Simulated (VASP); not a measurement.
# Be3ZnSe (P31m) in VASP: relaxation of cell and atoms with PBE

Aim: the relaxation of cell and atoms of Be3ZnSe with PBE.

Everything below comes from runs of VASP 6.6.1. Logs are shortened: lines on timing, memory, paths and dates and some standing lists are left out, and cuts for length are marked.

## Step 1: The cell of the first run

The structure is trigonal, space group P31m (No. 157). The conventional cell has a = 3.547 Å, b = 3.547 Å, c = 5.661 Å, α = 90.00°, β = 90.00°, γ = 120.00°. Be (site symmetry m) has 2 Se at 1.55 to 2.13 Å and 4 Be at 1.85 Å within 2.2 Å. Within 3.4 Å of Zn (site symmetry 3m) lie 2 Se at 2.52 to 3.14 Å and 9 Be at 3.05 to 3.38 Å. Se (site symmetry 3m) has 6 Be at 1.55 to 2.13 Å within 2.2 Å.

The cell was generated, and may not be a known phase.

## Step 2: Relaxation of cell and atoms, PBE

The input, INCAR:

```
PREC     = Accurate       # precision mode
ENCUT    = 600            # plane-wave cutoff, eV
EDIFF    = 1E-7           # SCF threshold, eV
ISMEAR   = 0              # smearing method
SIGMA    = 0.2            # smearing width, eV
LREAL    = F              # projectors in reciprocal space
LASPH    = T              # aspherical terms in the spheres
NELM     = 120            # most SCF steps
ALGO     = Normal         # electronic algorithm
ISIF     = 3              # what is computed and relaxed
LWAVE    = F              # write WAVECAR
LCHARG   = F              # write CHGCAR
GGA      = PE             # functional
IBRION   = 2              # ionic algorithm
NSW      = 36             # ionic steps
EDIFFG   = -0.08          # ionic threshold
GGA_COMPAT= F            
NELMIN   = 4
```

The input, KPOINTS:

```
regular mesh
0
Gamma
  5 5 3
```

The input, POSCAR:

```
Be3ZnSe
1.0
    3.5474741000      0.0000000000      0.0000000000
   -1.7737370500      3.0722026900      0.0000000000
    0.0000000000      0.0000000000      5.6605864600
Be Zn Se
3 1 1
Direct
    0.4149880700      0.0000000000      0.6244362300
    0.0000000000      0.4149880700      0.6244362300
    0.5850119300      0.5850119300      0.6244362300
    0.0000000000      0.0000000000      0.0957812800
    0.0000000000      0.0000000000      0.5405856100
```

Potentials or basis: VASP PAW PBE potentials, release 64 (Be, Zn, Se).

Command:

```console
$ cat potpaw_PBE.64/Be/POTCAR potpaw_PBE.64/Zn/POTCAR potpaw_PBE.64/Se/POTCAR > POTCAR
$ mpirun -np 1 vasp_std > vasp.out
```

OUTCAR:

```text
PREC = Accurate
   ENCUT = 600
   EDIFF = 1E-7
   ISMEAR = 0
   LREAL = F
   LASPH = T
   NELM = 120
   ISIF = 3
   GGA = PE
   IBRION = 2
   NSW = 36
   EDIFFG = -0.08
   NELMIN = 4

 ion  position               nearest neighbor table
   1  0.415  0.000  0.624-   5 1.55   3 1.85   2 1.85   3 1.85   2 1.85   5 2.13
   2  0.000  0.415  0.624-   5 1.55   3 1.85   3 1.85   1 1.85   1 1.85   5 2.13
   3  0.585  0.585  0.624-   5 1.55   2 1.85   2 1.85   1 1.85   1 1.85   5 2.13
   4  0.000  0.000  0.096-   5 2.52
   5  0.000  0.000  0.541-   1 1.55   2 1.55   3 1.55   1 2.13   2 2.13   3 2.13   4 2.52

  LATTYP: Found a hexagonal cell.
 ALAT       =     3.5474741000
 C/A-ratio  =     1.5956667478

  Lattice vectors:

 A1 = (   3.5474741000,   0.0000000000,   0.0000000000)
 A2 = (  -1.7737370500,   3.0722026900,   0.0000000000)
 A3 = (   0.0000000000,   0.0000000000,   5.6605864600)

Analysis of symmetry for initial positions (statically):
=====================================================================
 Subroutine PRICEL returns:
 Original cell was already a primitive cell.

 Routine SETGRP: Setting up the symmetry group for a
 hexagonal supercell.

 Subroutine GETGRP returns: Found  6 space group operations
 (whereof  6 operations were pure point group operations)
 out of a pool of 24 trial point group operations.

The static configuration has the point symmetry C_3v.

Analysis of symmetry for dynamics (positions and initial velocities):
=====================================================================
 Subroutine PRICEL returns:
 Original cell was already a primitive cell.

 Routine SETGRP: Setting up the symmetry group for a
 hexagonal supercell.

 Subroutine GETGRP returns: Found  6 space group operations
 (whereof  6 operations were pure point group operations)
 out of a pool of 24 trial point group operations.

The dynamic configuration has the point symmetry C_3v.

 Subroutine INISYM returns: Found  6 space group operations
 (whereof  6 operations are pure point group operations),
 and found     1 'primitive' translations

----------------------------------------------------------------------------------------

                                     Primitive cell

  volume of cell :      61.6922

  direct lattice vectors                    reciprocal lattice vectors
     3.547474100  0.000000000  0.000000000     0.281890712  0.162749678  0.000000000
    -1.773737050  3.072202690  0.000000000     0.000000000  0.325499357  0.000000000
     0.000000000  0.000000000  5.660586460     0.000000000  0.000000000  0.176660141

  length of vectors
     3.547474100  3.547474100  5.660586460     0.325499357  0.325499357  0.176660141

  position of ions in fractional coordinates (direct lattice)
     0.414988070  0.000000000  0.624436230
     0.000000000  0.414988070  0.624436230
     0.585011930  0.585011930  0.624436230
     0.000000000  0.000000000  0.095781280
     0.000000000  0.000000000  0.540585610

  ion indices of the primitive-cell ions
   primitive index   ion index
                 1           1
                 2           2
                 3           3
                 4           4
                 5           5

----------------------------------------------------------------------------------------

 KPOINTS: regular mesh

Automatic generation of k-mesh.
 Grid dimensions read from file:
 generate k-points for:    5    5    3

 Generating k-lattice:

  Cartesian coordinates                     Fractional coordinates (reciprocal lattice)
     0.056378142  0.032549936  0.000000000     0.200000000  0.000000000  0.000000000
     0.000000000  0.065099871  0.000000000     0.000000000  0.200000000  0.000000000
     0.000000000  0.000000000  0.058886714     0.000000000  0.000000000  0.333333333

  Length of vectors
     0.065099871  0.065099871  0.058886714

  Shift w.r.t. Gamma in fractional coordinates (k-lattice)
     0.000000000  0.000000000  0.000000000

 Subroutine IBZKPT returns following result:
 ===========================================

 Found     12 irreducible k-points:

 Following reciprocal coordinates:
            Coordinates               Weight
  0.000000  0.000000  0.000000      1.000000
  0.200000  0.000000  0.000000      6.000000
  0.400000  0.000000  0.000000      6.000000
  0.200000  0.200000  0.000000      6.000000
  0.400000  0.200000  0.000000      6.000000
  0.000000  0.000000  0.333333      2.000000
  0.200000  0.000000  0.333333     12.000000
  0.400000  0.000000  0.333333     12.000000
  0.200000  0.200000  0.333333      6.000000
 -0.200000  0.400000  0.333333      6.000000
  0.400000  0.200000  0.333333      6.000000
 -0.200000 -0.400000  0.333333      6.000000
   k-points           NKPTS =     12   k-points in BZ     NKDIM =     12   number of bands    NBANDS=     16
   number of dos      NEDOS =    301   number of ions     NIONS =      5
   total plane-waves  NPLWV =  37632
   dimension x,y,z NGX =    28 NGY =   28 NGZ =   48
   dimension x,y,z NGXF=    56 NGYF=   56 NGZF=   96
   ions per type =               3   1   1
   NGX,Y,Z   is equivalent  to a cutoff of  13.12, 13.12, 14.10 a.u.
   NGXF,Y,Z  is equivalent  to a cutoff of  26.24, 26.24, 28.19 a.u.
 SYSTEM =  unknown system
   PREC   = accura    normal or accurate (medium, high low for compatibility)
   ISTART =      0    job   : 0-new  1-cont  2-samecut
   ICHARG =      2    charge: 1-file 2-atom 10-const
   ISPIN  =      1    spin polarized calculation?
   LNONCOLLINEAR =      F non collinear calculations
   LSORBIT =      F    spin-orbit coupling
   LASPH  =      T    aspherical Exc in radial PAW
   ENCUT  =  600.0 eV  44.10 Ry    6.64 a.u.   7.09  7.09 11.31*2*pi/ulx,y,z
   NELM   =    120;   NELMIN=  4; NELMDL= -5     # of ELM steps
   EDIFF  = 0.1E-06   stopping-criterion for ELM
   LREAL  =      F    real-space projection
   EDIFFG = -.8E-01   stopping-criterion for IOM
   NSW    =     36    number of steps for IOM
   IBRION =      2    ionic relax: 0-MD 1-quasi-New 2-CG
   NFREE  =      1    steps in history (QN), initial steepest desc. (CG)
   ISIF   =      3    stress and relaxation
   ISYM   =      2    0-nonsym 1-usesym 2-fastsym
   POTIM  = 0.5000    time-step for ionic-motion
   TEBEG  =    0.0;   TEEND  =   0.0 temperature during run
   PSTRESS=    0.0 pullay stress
   NELECT =      24.0000    total number of electrons
   NUPDOWN=      -1.0000    fix difference up-down
   EMIN   =  10.00;   EMAX   =-10.00  energy-range for DOS
   EFERMI =   0.00;   METHOD = LEGACY
   ISMEAR =     0;   SIGMA  =   0.20  broadening in eV -4-tet -1-fermi 0-gaus
   EFERMI_NEDOS =   21; number of points for ismear=-14 and -15
   IALGO  =     38    algorithm
   IMIX   =      4    mixing-type and parameters
     AMIX     =   0.40;   BMIX     =  1.00
     AMIX_MAG =   1.60;   BMIX_MAG =  1.00
  volume/ion in A,a.u.               =      12.34        83.26
  Fermi-wavevector in a.u.,A,eV,Ry     =   1.195093  2.258398 19.432487  1.428247
  Thomas-Fermi vector in A             =   2.331067
   LORBIT       =      0    0 simple, 1 ext, 2 COOP (PROOUT), +10 PAW based schemes
   GGA     = PE    functional components
   LHFCALC =     F    Hartree Fock is set to
   AEXX    =    0.0000 exact exchange contribution
   IVDW    =     0    specifies the selected vdW correction
   LEPSILON=     F    determine dielectric tensor
   LRPA    =     F    only Hartree local field effects (RPA)
 conjugate gradient relaxation of ions
 non-spin polarized calculation
 Gauss-broadening in eV      SIGMA  =   0.20
  energy-cutoff  :      600.00
  volume of cell :       61.69
 maximum number of plane-waves:      2077
   NGX = 15   NGY = 15   NGZ = 23

--------------------------------------- Ionic step        1  -------------------------------------------

 number of electron      24.0000011 magnetization

 Free energy of the ion-electron system (eV)
  ---------------------------------------------------
  ext. energy  EPLUGINS =         0.00000000
  ---------------------------------------------------
  free energy    TOTEN  =         0.49242184 eV

  energy without entropy =        0.49268601  energy(sigma->0) =        0.49255392

 E-fermi :   5.2413     XC(G=0): -10.0306

 val. band max:        4.8061669415   @ k =   0.4000   0.2000   0.3333
 cond. band min:       5.6760048651   @ k =  -0.2000  -0.4000   0.3333
 fundamental gap:      0.8698379235
 Fermi energy:         5.2412879268

 k-point     1 :       0.0000    0.0000    0.0000
  band No.  band energies     occupation
      1     -13.5005      2.00000
      2      -3.4962      2.00000
      3      -3.2479      2.00000
      4      -3.2479      2.00000
      5      -1.7879      2.00000
      6      -1.6305      2.00000
[... 8 lines left out ...]
     15       8.6748      0.00000
     16      10.8261      0.00000
[... 317 lines left out ...]
  FREE ENERGIE OF THE ION-ELECTRON SYSTEM (eV)
  ---------------------------------------------------
  free  energy   TOTEN  =       -13.4445067689 eV

  energy  without entropy=      -13.4441769919  energy(sigma->0) =      -13.44434188

[... ionic steps 4 to 29 ...]

--------------------------------------- Ionic step       30  -------------------------------------------

 number of electron      24.0000011 magnetization

------------------------ aborting loop because EDIFF is reached ----------------------------------------

  FORCE on cell =-STRESS in cart. coord.  units (eV):
  Direction    XX          YY          ZZ          XY          YZ          ZX
  --------------------------------------------------------------------------------------
  -------------------------------------------------------------------------------------
  Total       -0.4722000     -0.4722000      0.0611740      0.0000000      0.0000000      0.0000000
  in kB       -9.1651446     -9.1651446      1.1873544      0.0000000      0.0000000      0.0000000
  external PRESSURE =      -5.7143116 kB  Pullay stress =       0.0000000 kB
[... 63 lines left out ...]
  energy  without entropy=      -15.1038222694  energy(sigma->0) =      -15.11138448

--------------------------------------- Ionic step       32  -------------------------------------------

 number of electron      23.9999999 magnetization

 Free energy of the ion-electron system (eV)
  ---------------------------------------------------
  ext. energy  EPLUGINS =         0.00000000
  ---------------------------------------------------
  free energy    TOTEN  =       -15.12396662 eV

  energy without entropy =      -15.10915020  energy(sigma->0) =      -15.11655841

 E-fermi :   3.3019     XC(G=0):  -9.1265

 val. band max:        2.4737735697   @ k =   0.2000   0.0000   0.0000
 cond. band min:       3.3875280522   @ k =   0.4000   0.2000   0.0000
 fundamental gap:      0.9137544825
 Fermi energy:         3.3019194651

 k-point     1 :       0.0000    0.0000    0.0000
  band No.  band energies     occupation
      1     -11.2473      2.00000
      2      -4.9539      2.00000
      3      -4.7988      2.00000
      4      -4.7988      2.00000
      5      -4.7083      2.00000
      6      -4.7083      2.00000
[... 8 lines left out ...]
     15       6.0045      0.00000
     16       7.8675      0.00000
[... 239 lines left out ...]
  FREE ENERGIE OF THE ION-ELECTRON SYSTEM (eV)
  ---------------------------------------------------
  free  energy   TOTEN  =       -15.1239666175 eV

  energy  without entropy=      -15.1091502003  energy(sigma->0) =      -15.11655841

 reached required accuracy - stopping structural energy minimisation
```

Run time: 9.3 min. Hardware: 1 thread of Intel Xeon 8481C, shared host; peak memory 0.21 GiB.

Results:

* Free energy: -15.1240 eV
* Relaxed volume: 16.34 Å³/atom
* Relaxed cell: a = 3.971 Å, b = 3.971 Å, c = 5.983 Å, α = 90.00°, β = 90.00°, γ = 120.00°
* Space group after relaxing (to 0.1 Å): P31m (No. 157)
* Energy gained by relaxing: 3123.3 meV/atom
* Ionic steps: 32
* Pressure after relaxing: -0.2 GPa
* Largest force after relaxing: 0.042 eV/Å
* Band gap on the k mesh: zero (bands 12 and 13 overlap by 0.43 eV)

Forces on the atoms (eV/Å):
```
Be  -0.023  0.000 -0.008
Be   0.011 -0.020 -0.008
Be   0.011  0.020 -0.008
Zn   0.000  0.000  0.042
Se   0.000  0.000 -0.018
```

Step by step:
```
step  energy change (eV)  largest force (eV/Å)  pressure (GPa)  volume (Å³)
   1              0.0000               19.0373           97.50        61.69
   2             -9.2037               11.0173           -3.14       152.71
   3            -13.9369                3.6417            2.40        95.66
   4            -13.9378                3.5941            2.83        94.89
   5            -14.5121                1.2497           -0.65        99.89
   6            -14.5971                0.9025           -1.30       101.82
   7            -14.6831                0.5416           -2.12       105.68
   8            -14.7306                0.3383           -2.84       113.42
   9            -14.8528                0.5714           -0.39       105.58
  10            -14.8596                0.6992            0.44       103.43
  11            -14.9186                0.2871            0.12       101.81
  12            -14.9541                0.4258           -0.30        99.10
  13            -14.9934                0.3819           -0.34        97.93
  14            -15.0819                0.3484           -0.15        94.40
  15            -14.8310                2.6132            2.67        87.27
  16            -15.0995                0.3841            0.07        93.66
  17            -15.1022                0.7680            0.41        91.94
  18            -15.1052                0.5612            0.23        92.79
  19            -15.1415                0.5891           -0.17        92.89
  20            -15.2035                0.8027           -1.12        93.05
  21            -15.2339                0.8072           -1.29        92.50
  22            -15.3247                0.8147           -1.69        90.85
  23            -15.4452                0.4552           -1.61        87.54
  24            -15.5060                0.5234           -0.64        84.64
  25            -15.5193                0.7725            0.23        82.67
  26            -15.5688                0.2737            0.40        81.70
  27            -15.5754                0.2597            0.56        81.16
  28            -15.5914                0.2365            0.16        81.71
  29            -15.5998                0.4189           -0.35        82.53
  30            -15.6103                0.2262           -0.57        82.55
  31            -15.6114                0.1412           -0.65        82.55
  32            -15.6164                0.0417           -0.17        81.68
```

Final structure:
```xyz
5
Lattice="3.9706 0.0000 0.0000 -1.9853 3.4386 0.0000 0.0000 0.0000 5.9826" Properties=species:S:1:pos:R:3 pbc="T T T"
Be    2.5690    0.0000    4.1769
Be   -1.2845    2.2248    4.1769
Be    0.7008    1.2138    4.1769
Zn    0.0000    0.0000    0.0489
Se    0.0000    0.0000    2.4347
```

Caveat: the k points lie up to 0.37 Å⁻¹ apart in the final cell; the volume moved by over 15 % at a fixed basis, so the end points are rough; semilocal functionals underestimate gaps, and a narrow one can read as zero; the relaxation stopped at a loose force limit of 0.08 eV/Å, so its end isn't a converged minimum.

The gap in the log of VASP goes by the Fermi energy; the results here count the filled bands.